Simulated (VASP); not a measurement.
BeGeSb2:

```
Be Ge Sb
1.0
     4.14026    0.00000    0.00000
    -2.07013    3.58557    0.00000
     0.00000    0.00000    6.85998
Be Ge Sb
1 1 2
Direct
  0.33333 0.66667 0.97755
  0.66667 0.33333 0.52153
  0.33333 0.66667 0.34658
  0.66667 0.33333 0.90433
```

Base run:

```yaml
Program: VASP 6.6.1
Functional: r2SCAN
Potentials_or_basis: VASP PAW PBE potentials, release 64 (Be, Ge_d, Sb)
Cutoff: 660 eV
k_mesh: 6 × 6 × 4
Occupations: fermi-dirac, width 0.02 eV
Spin: no spin polarisation
```

Its results: band gap on the k mesh zero (bands 13 and 14 overlap by 0.35 eV); pressure 0.2 GPa; largest force 0.029 eV/Å.

Task: The run is repeated on the same cell with these changes: functional from r2SCAN to LDA; potentials or basis from VASP PAW PBE potentials, release 64 (Be, Ge_d, Sb) to VASP PAW LDA potentials, release 64 (Be, Ge_d, Sb); cutoff from 660 eV to 600 eV. What comes out?

Result: Band gap on the k mesh zero (bands 13 and 14 overlap by 0.52 eV); pressure -2.2 GPa; largest force 0.123 eV/Å.

Caveats: spin-orbit coupling is left out, which moves the levels of the heavy elements; semilocal functionals underestimate gaps, and a narrow one can read as zero (at least some runs); the PAW data sets were made with another functional, which shifts forces and pressure a little (at least some runs).

Wall time of the runs with 4 atoms in the input: LDA single point, 52 s on one MPI rank of AMD EPYC (Zen 3); r2SCAN single point, 3.4 min on one MPI rank of Intel Xeon 8481C. Launch command: `mpirun -np 1 vasp_std > vasp.out`. Each time covers all that its run computed. The hosts were shared, so the times are rough.
